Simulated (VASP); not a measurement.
Set up this calculation in VASP 6.6.1, as the native input.

| Item | Value |
| --- | --- |
| Task | single point |
| Functional | RPBE |
| Potentials or basis | VASP PAW PBE potentials, release 64 (Sn_d, S) |
| Cutoff | 500 eV |
| k mesh | 8 × 8 × 5 |
| Occupations | fermi-dirac, width 0.05 eV |
| Spin | no spin polarisation |
| Dipole correction | no |
| Further INCAR settings | ALGO = Normal; EDIFF = 1e-06; NBANDS = 20 |

The structure of SnS2 lies in POSCAR:

```
SnS2
1.0
    3.6390000000      0.0000000000      0.0000000000
   -1.8195000000      3.1514664444      0.0000000000
    0.0000000000      0.0000000000      5.8680000000
Sn S
1 2
Direct
    0.0000000000      0.0000000000      0.0000000000
    0.6666666667      0.3333333333      0.7500000000
    0.3333333333      0.6666666667      0.2500000000
```

The input as run:

INCAR

```
SYSTEM = SnS2
ALGO = Normal ; EDIFF = 1E-6
ENCUT = 500 ; GGA = RP
GGA_COMPAT = .FALSE. ; ISIF = 2
ISMEAR = -1 ; LASPH = .TRUE.
LCHARG = .FALSE. ; LREAL = .FALSE.
LWAVE = .FALSE. ; NBANDS = 20
NELM = 120 ; PREC = Accurate
SIGMA = 0.05
```

KPOINTS

```
k-points
0
G
  8 8 5
  0 0 0
```

Potentials or basis: VASP PAW PBE potentials, release 64 (Sn_d, S).

Run with:

```bash
$ cat potpaw_PBE.64/Sn_d/POTCAR potpaw_PBE.64/S/POTCAR > POTCAR
$ mpirun -np 1 vasp_std > vasp.out
```

Results of the run:

The pressure is 6.2 GPa, the largest force is 0.272 eV/Å and the band gap on the k mesh is 1.57 eV (least direct gap 2.03 eV).

Caveat: the cell stands under pressure; the PAW data sets were made with another functional, which shifts forces and pressure a little; spin-orbit coupling is left out, which moves the levels of the heavy elements; this functional lacks dispersion, which binds layers or chains, so the pressure and a relaxed spacing across them are unreliable.

It took 42 s on 1 thread of Intel(R) Xeon(R) Platinum 8375C CPU @ 2.90GHz (Ice Lake), on a shared host, peak memory 0.2 GiB.
